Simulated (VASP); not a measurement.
# Nb16H2C in VASP: single point with PBE+D3(BJ)

Aim: the single point of Nb16H2C with PBE+D3(BJ).

All numbers are computed with VASP 6.6.1; they aren't measurements. Logs are shortened: lines on timing, memory, paths and dates and some standing lists are left out, and cuts for length are marked.

## (1) The cell of the first run

The cell holds a slab with vacuum, 19 atoms: a = 6.600 Å, b = 6.600 Å, c = 17.950 Å, α = 90.00°, β = 90.00°, γ = 90.00°.

## (2) Single point, PBE+D3(BJ)

The input, INCAR:

```
SYSTEM = Nb16H2C
PREC     = Accurate       ! precision mode
ENCUT    = 520            ! plane-wave cutoff, eV
EDIFF    = 1E-6           ! SCF threshold, eV
ISMEAR   = 0              ! smearing method
SIGMA    = 0.1            ! smearing width, eV
LREAL    = Auto         
LASPH    = .TRUE.         ! aspherical terms in the spheres
NELM     = 80             ! most SCF steps
ALGO     = Normal         ! electronic algorithm
ISIF     = 2              ! what is computed and relaxed
LWAVE    = .FALSE.        ! write WAVECAR
LCHARG   = .FALSE.        ! write CHGCAR
GGA      = PE             ! functional
IVDW     = 12             ! dispersion correction
NBANDS   = 122            ! bands
```

The input, KPOINTS:

```
regular mesh
0
G
  3 3 1
  0 0 0
```

The input, POSCAR:

```
Nb16H2C
1.0
    6.6000000000      0.0000000000      0.0000000000
    0.0000000000      6.6000000000      0.0000000000
    0.0000000000      0.0000000000     17.9500000000
Nb C H
16 1 2
Direct
    0.2500000000      0.2500000000      0.0557103064
    0.7500000000      0.2500000000      0.0557103064
    0.2500000000      0.7500000000      0.0557103064
    0.7500000000      0.7500000000      0.0557103064
   -0.0050865152      0.0006983333      0.1389866295
    0.4941474242      0.0017463636      0.1393234540
   -0.0084884848      0.5000528788      0.1388334262
    0.4934777273      0.4970362121      0.1394640111
    0.2358795455      0.2476740909      0.2302077994
    0.7390166667      0.2510592424      0.2311446240
    0.2386046970      0.7435631818      0.2293143175
    0.7331875758      0.7559974242      0.2313289694
    0.0099072727     -0.0220075758      0.3161166017
    0.4737110606      0.0064472727      0.3210059610
   -0.0555583333      0.5221163636      0.3188203900
    0.4808256061      0.4865860606      0.3227386072
    0.6661554545     -0.2522401515      0.3687605571
    0.7620987879     -0.1884245455      0.4145255153
    0.5205189394     -0.2930206061      0.4045414485
```

Potentials or basis: VASP PAW PBE potentials, release 64 (Nb_sv, C, H).

Started as:

```console
$ cat potpaw_PBE.64/Nb_sv/POTCAR potpaw_PBE.64/C/POTCAR potpaw_PBE.64/H/POTCAR > POTCAR
$ mpirun -np 1 vasp_std > vasp.out
```

OUTCAR:

```text
SYSTEM = Nb16H2C
   PREC = Accurate
   ENCUT = 520
   EDIFF = 1E-6
   ISMEAR = 0
   LREAL = Auto
   LASPH = .TRUE.
   NELM = 80
   ISIF = 2
   GGA = PE
   IVDW = 12
 IVDW          = 12

 ion  position               nearest neighbor table
   1  0.250  0.250  0.056-   8 2.74   6 2.74   5 2.79   7 2.80
   2  0.750  0.250  0.056-   7 2.74   5 2.75   8 2.79   6 2.79
   3  0.250  0.750  0.056-   6 2.76   8 2.76   5 2.79   7 2.80
   4  0.750  0.750  0.056-   7 2.74   5 2.75   6 2.80   8 2.81
   5  0.995  0.001  0.139-   2 2.75   4 2.75   1 2.79   3 2.79   9 2.80  11 2.85  10 2.88  12 2.89

   6  0.494  0.002  0.139-   1 2.74   3 2.76   2 2.79  12 2.80   4 2.80  10 2.83   9 2.86  11 2.89

   7  0.992  0.500  0.139-   4 2.74   2 2.74   3 2.80   1 2.80  11 2.81   9 2.84  10 2.87  12 2.92

   8  0.493  0.497  0.139-   1 2.74   3 2.76   2 2.79   4 2.81  10 2.82  11 2.84  12 2.85   9 2.87

   9  0.236  0.248  0.230-  14 2.77  13 2.79  16 2.80   5 2.80   7 2.84   6 2.86   8 2.87
  10  0.739  0.251  0.231-  15 2.74   8 2.82  16 2.83   6 2.83   7 2.87  14 2.88   5 2.88  13 2.96

  11  0.239  0.744  0.229-  13 2.66   7 2.81   8 2.84   5 2.85  14 2.85  16 2.87   6 2.89  15 2.91

  12  0.733  0.756  0.231-  17 2.51  15 2.61  13 2.79   6 2.80   8 2.85  14 2.87   5 2.89   7 2.92
                            16 2.94
  13  0.010  0.978  0.316-  11 2.66   9 2.79  12 2.79  10 2.96  15 3.04
  14  0.474  0.006  0.321-  17 2.29   9 2.77  11 2.85  12 2.87  10 2.88
  15  0.944  0.522  0.319-  17 2.53  12 2.61  10 2.74  11 2.91  13 3.04
  16  0.481  0.487  0.323-  17 2.27   9 2.80  10 2.83  11 2.87  12 2.94
  17  0.666  0.748  0.369-  18 1.12  19 1.19  16 2.27  14 2.29  12 2.51  15 2.53
  18  0.762  0.812  0.415-  17 1.12
  19  0.521  0.707  0.405-  17 1.19

  LATTYP: Found a simple tetragonal cell.
 ALAT       =     6.6000000000
 C/A-ratio  =     2.7196969697

  Lattice vectors:

 A1 = (   6.6000000000,   0.0000000000,   0.0000000000)
 A2 = (   0.0000000000,   6.6000000000,   0.0000000000)
 A3 = (   0.0000000000,   0.0000000000,  17.9500000000)

Analysis of symmetry for initial positions (statically):
=====================================================================
 Subroutine PRICEL returns:
 Original cell was already a primitive cell.

 Routine SETGRP: Setting up the symmetry group for a
 simple tetragonal supercell.

 Subroutine GETGRP returns: Found  1 space group operations
 (whereof  1 operations were pure point group operations)
 out of a pool of 16 trial point group operations.

The static configuration has the point symmetry C_1 .

Analysis of symmetry for dynamics (positions and initial velocities):
=====================================================================
 Subroutine PRICEL returns:
 Original cell was already a primitive cell.

 Routine SETGRP: Setting up the symmetry group for a
 simple tetragonal supercell.

 Subroutine GETGRP returns: Found  1 space group operations
 (whereof  1 operations were pure point group operations)
 out of a pool of 16 trial point group operations.

The dynamic configuration has the point symmetry C_1 .

 Subroutine INISYM returns: Found  1 space group operations
 (whereof  1 operations are pure point group operations),
 and found     1 'primitive' translations

----------------------------------------------------------------------------------------

                                     Primitive cell

  volume of cell :     781.9020

  direct lattice vectors                    reciprocal lattice vectors
     6.600000000  0.000000000  0.000000000     0.151515152  0.000000000  0.000000000
     0.000000000  6.600000000  0.000000000     0.000000000  0.151515152  0.000000000
     0.000000000  0.000000000 17.950000000     0.000000000  0.000000000  0.055710306

  length of vectors
     6.600000000  6.600000000 17.950000000     0.151515152  0.151515152  0.055710306

  position of ions in fractional coordinates (direct lattice)
     0.250000000  0.250000000  0.055710306
     0.750000000  0.250000000  0.055710306
     0.250000000  0.750000000  0.055710306
     0.750000000  0.750000000  0.055710306
     0.994913485  0.000698333  0.138986630
     0.494147424  0.001746364  0.139323454
[... 11 lines left out ...]
     0.762098788  0.811575455  0.414525515
     0.520518939  0.706979394  0.404541448

  ion indices of the primitive-cell ions
   primitive index   ion index
                 1           1
                 2           2
                 3           3
                 4           4
                 5           5
                 6           6
[... 11 lines left out ...]
                18          18
                19          19

----------------------------------------------------------------------------------------

 KPOINTS: regular mesh

Automatic generation of k-mesh.
 Grid dimensions read from file:
 generate k-points for:    3    3    1

 Generating k-lattice:

  Cartesian coordinates                     Fractional coordinates (reciprocal lattice)
     0.050505051  0.000000000  0.000000000     0.333333333  0.000000000  0.000000000
     0.000000000  0.050505051  0.000000000     0.000000000  0.333333333  0.000000000
     0.000000000  0.000000000  0.055710306     0.000000000  0.000000000  1.000000000

  Length of vectors
     0.050505051  0.050505051  0.055710306

  Shift w.r.t. Gamma in fractional coordinates (k-lattice)
     0.000000000  0.000000000  0.000000000

 Subroutine IBZKPT returns following result:
 ===========================================

 Found      5 irreducible k-points:

 Following reciprocal coordinates:
            Coordinates               Weight
  0.000000  0.000000  0.000000      1.000000
  0.333333  0.000000  0.000000      2.000000
  0.000000  0.333333  0.000000      2.000000
  0.333333  0.333333  0.000000      2.000000
 -0.333333  0.333333  0.000000      2.000000
   k-points           NKPTS =      5   k-points in BZ     NKDIM =      5   number of bands    NBANDS=    122
   number of dos      NEDOS =    301   number of ions     NIONS =     19
   total plane-waves  NPLWV = 350000
   dimension x,y,z NGX =    50 NGY =   50 NGZ =  140
   dimension x,y,z NGXF=   100 NGYF=  100 NGZF=  280
   ions per type =              16   1   2
   NGX,Y,Z   is equivalent  to a cutoff of  12.59, 12.59, 12.97 a.u.
   NGXF,Y,Z  is equivalent  to a cutoff of  25.19, 25.19, 25.93 a.u.
 SYSTEM =  Nb16H2C
   PREC   = accura    normal or accurate (medium, high low for compatibility)
   ISTART =      0    job   : 0-new  1-cont  2-samecut
   ICHARG =      2    charge: 1-file 2-atom 10-const
   ISPIN  =      1    spin polarized calculation?
   LNONCOLLINEAR =      F non collinear calculations
   LSORBIT =      F    spin-orbit coupling
   LASPH  =      T    aspherical Exc in radial PAW
   ENCUT  =  520.0 eV  38.22 Ry    6.18 a.u.  12.27 12.27 33.38*2*pi/ulx,y,z
   NELM   =     80;   NELMIN=  2; NELMDL= -5     # of ELM steps
   EDIFF  = 0.1E-05   stopping-criterion for ELM
   LREAL  =      T    real-space projection
   EDIFFG = 0.1E-04   stopping-criterion for IOM
   NSW    =      0    number of steps for IOM
[... 5 lines left out ...]
   TEBEG  =    0.0;   TEEND  =   0.0 temperature during run
   PSTRESS=    0.0 pullay stress
   NELECT =     214.0000    total number of electrons
   NUPDOWN=      -1.0000    fix difference up-down
   EMIN   =  10.00;   EMAX   =-10.00  energy-range for DOS
   EFERMI =   0.00;   METHOD = LEGACY
   ISMEAR =     0;   SIGMA  =   0.10  broadening in eV -4-tet -1-fermi 0-gaus
   EFERMI_NEDOS =   21; number of points for ismear=-14 and -15
   IALGO  =     38    algorithm
   IMIX   =      4    mixing-type and parameters
     AMIX     =   0.40;   BMIX     =  1.00
     AMIX_MAG =   1.60;   BMIX_MAG =  1.00
  volume/ion in A,a.u.               =      41.15       277.71
  Fermi-wavevector in a.u.,A,eV,Ry     =   1.062907  2.008603 15.371475  1.129772
  Thomas-Fermi vector in A             =   2.198374
   LORBIT       =      0    0 simple, 1 ext, 2 COOP (PROOUT), +10 PAW based schemes
   GGA     = PE    functional components
   LHFCALC =     F    Hartree Fock is set to
   AEXX    =    0.0000 exact exchange contribution
   IVDW    =    12    specifies the selected vdW correction
   LEPSILON=     F    determine dielectric tensor
   LRPA    =     F    only Hartree local field effects (RPA)
 non-spin polarized calculation
 Gauss-broadening in eV      SIGMA  =   0.10
  energy-cutoff  :      520.00
  volume of cell :      781.90
 maximum number of plane-waves:     21099
 NGX is ok and might be reduce to    50

 number of electron     214.0000005 magnetization

 Free energy of the ion-electron system (eV)
  ---------------------------------------------------
  ext. energy  EPLUGINS =         0.00000000
  ---------------------------------------------------
  free energy    TOTEN  =      -166.84922169 eV

  energy without entropy =     -166.73487841  energy(sigma->0) =     -166.79205005

 E-fermi :   2.2930     XC(G=0):  -5.9746

 val. band max:        2.2708485659   @ k =   0.0000   0.0000   0.0000
 cond. band min:       2.2940700040   @ k =   0.0000   0.3333   0.0000
 fundamental gap:      0.0232214382
 Fermi energy:         2.2930387650

 k-point     1 :       0.0000    0.0000    0.0000
  band No.  band energies     occupation
      1     -52.7492      2.00000
      2     -52.7165      2.00000
      3     -52.6675      2.00000
      4     -52.6665      2.00000
      5     -52.6491      2.00000
      6     -52.6447      2.00000
[... 111 lines left out ...]
    118       3.5408      0.00000
    119       3.7426      0.00000

 k-point     2 :       0.3333    0.0000    0.0000
  band No.  band energies     occupation
      1     -52.7478      2.00000
      2     -52.7048      2.00000
      3     -52.6793      2.00000
      4     -52.6624      2.00000
      5     -52.6492      2.00000
      6     -52.6476      2.00000
[... 111 lines left out ...]
    118       3.1162      0.00000
    119       3.2474      0.00000

 k-point     3 :       0.0000    0.3333    0.0000
  band No.  band energies     occupation
      1     -52.7468      2.00000
      2     -52.7048      2.00000
      3     -52.6787      2.00000
      4     -52.6634      2.00000
      5     -52.6508      2.00000
      6     -52.6489      2.00000
[... 111 lines left out ...]
    118       3.1880      0.00000
    119       3.2259      0.00000

 k-point     4 :       0.3333    0.3333    0.0000
  band No.  band energies     occupation
      1     -52.7459      2.00000
      2     -52.6950      2.00000
      3     -52.6733      2.00000
      4     -52.6722      2.00000
      5     -52.6558      2.00000
      6     -52.6493      2.00000
[... 111 lines left out ...]
    118       2.9507      0.00000
    119       3.2528      0.00000

 k-point     5 :      -0.3333    0.3333    0.0000
  band No.  band energies     occupation
      1     -52.7460      2.00000
      2     -52.6950      2.00000
      3     -52.6732      2.00000
      4     -52.6723      2.00000
      5     -52.6557      2.00000
      6     -52.6492      2.00000
[... 111 lines left out ...]
    118       2.9306      0.00000
    119       3.2673      0.00000
 [bands above 119 left out]

------------------------ aborting loop because EDIFF is reached ----------------------------------------

 Edisp (eV)   -7.97023

 E8    (eV) :    -3.9920

  FORCE on cell =-STRESS in cart. coord.  units (eV):
  Direction    XX          YY          ZZ          XY          YZ          ZX
  --------------------------------------------------------------------------------------
  -------------------------------------------------------------------------------------
  Total     -17.07118   -16.51914    -5.20740     0.26604     0.03234     2.45449
  in kB     -34.98016   -33.84899   -10.67037     0.54515     0.06627     5.02943
  external pressure =      -26.50 kB  Pullay stress =        0.00 kB

 VOLUME and BASIS-vectors are now :
 -----------------------------------------------------------------------------
  energy-cutoff  :      520.00
  volume of cell :      781.90
      direct lattice vectors                 reciprocal lattice vectors
     6.600000000  0.000000000  0.000000000     0.151515152  0.000000000  0.000000000
     0.000000000  6.600000000  0.000000000     0.000000000  0.151515152  0.000000000
     0.000000000  0.000000000 17.950000000     0.000000000  0.000000000  0.055710306

 POSITION                                       TOTAL-FORCE (eV/Angst)
 -----------------------------------------------------------------------------------
      1.65000      1.65000      1.00000         0.004753      0.010627      0.194456
      4.95000      1.65000      1.00000        -0.083656      0.037205      0.162189
      1.65000      4.95000      1.00000         0.035799     -0.064790      0.115775
      4.95000      4.95000      1.00000        -0.179385      0.035193      0.240248
      6.56643      0.00461      2.49481        -0.021788     -0.004036      0.020948
      3.26137      0.01153      2.50086        -0.016478      0.002051      0.014280
[... 11 lines left out ...]
      5.02985      5.35640      7.44073         0.245027     -0.063743     -0.107275
      3.43543      4.66606      7.26152         0.135496      0.106637     -0.386044
 -----------------------------------------------------------------------------------
    total drift:                                0.007695      0.004901     -0.002143

  FREE ENERGIE OF THE ION-ELECTRON SYSTEM (eV)
  ---------------------------------------------------
  free  energy   TOTEN  =      -174.8194511210 eV

  energy  without entropy=     -174.7051078367  energy(sigma->0) =     -174.76227948
```

Run time: 25 min. Hardware: 1 thread of Intel Xeon (Emerald Rapids), shared host; peak memory 0.88 GiB.

What came out:

| Item | Value |
| --- | --- |
| Free energy | -174.8195 eV |
| Largest force | 0.484 eV/Å |
| Band gap on the k mesh | zero (bands 107 and 108 overlap by 0.20 eV) |
| Dispersion energy per atom | -0.419 eV |

Forces in eV/Å, atoms in the order of the input:
```
Nb   0.005  0.011  0.194
Nb  -0.084  0.037  0.162
Nb   0.036 -0.065  0.116
Nb  -0.179  0.035  0.240
Nb  -0.022 -0.004  0.021
Nb  -0.016  0.002  0.014
Nb  -0.024 -0.002  0.021
Nb  -0.018 -0.006  0.017
Nb  -0.049 -0.026  0.009
Nb  -0.035  0.016  0.011
Nb  -0.040 -0.005  0.007
Nb  -0.038 -0.006  0.044
Nb  -0.101 -0.088  0.026
Nb  -0.019  0.075 -0.047
Nb  -0.025  0.047  0.041
Nb  -0.102 -0.075 -0.031
C    0.332  0.011 -0.353
H    0.245 -0.064 -0.107
H    0.135  0.107 -0.386
```

Levels at points of the mesh, in eV from the Fermi level:
```
           k point  band 102  band 103  band 104  band 105  band 106  band 107  band 108  band 109  band 110  band 111
(0.00, 0.00, 0.00)     -0.16     -0.10     -0.06     -0.02      0.02      0.08      0.09      0.14      0.22      0.28
```

Caveat: there is no dipole correction, which matters where the two faces differ.

The gap in the log of VASP goes by the Fermi energy; the results here count the filled bands.